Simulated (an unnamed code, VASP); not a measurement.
**One calculation of GeBiH3, two programs**

```xyz
10
Lattice="-2.8918 2.8918 3.8072 2.8918 -2.8918 3.8072 2.8918 2.8918 -3.8072" Properties=species:S:1:pos:R:3 pbc="T T T"
Ge    0.0000    0.0000    3.8072
Ge    0.0000    0.0000    0.0000
Bi    0.0000    2.8918    1.9036
Bi    2.8918    0.0000    1.9036
H     1.9588   -0.9331    3.8072
H     0.9331    1.9588    3.8072
H     0.0000    0.0000    5.7108
H     0.9331    3.8249    0.0000
H     1.9588    0.9331    0.0000
H     0.0000    0.0000    1.9036
```

Alike in both runs: functional PBE; k mesh 10 × 10 × 10; occupations gaussian, width 0.1 eV; no spin polarisation.

The unnamed code relaxed the structure, and its values are those at the end. VASP's run is a single point on that final structure, the one shown.

|  | VASP | unnamed code |
| --- | --- | --- |
| version | VASP 6.6.1 | unnamed code |
| potentials or method | VASP PAW PBE potentials, release 64 (Ge_d, Bi_d, H) | scalar-relativistic, plane waves, PAW |
| plane-wave cutoff (eV) | 520 | 420 |
| valence electrons in the cell | 64 | 64 |

|  | VASP | unnamed code | unnamed code less VASP |
| --- | --- | --- | --- |
| gap on the k mesh at the Fermi level (eV) | none | none | - |
| pressure (GPa) | -0.1 | 0.0 | +0.06 |

A gap of «none» marks a metal or a gap that the smearing closes.

Neither program's run includes spin-orbit coupling.

Cost of the runs:

- unnamed code: 5.9 min of wall time on 1 thread of an Intel Xeon at 2.5 GHz (Skylake/Cascade Lake), started by `dft run input.yaml --threads 1 --pin off --max-ram 2560MiB --backend cpu --events-out ev --progress --plain --runs-dir out`.

Each time is that of a single run on a host shared with other jobs, which can slow it. The unnamed code's time covers its whole relaxation, of 5 steps. The unnamed code was a development build.
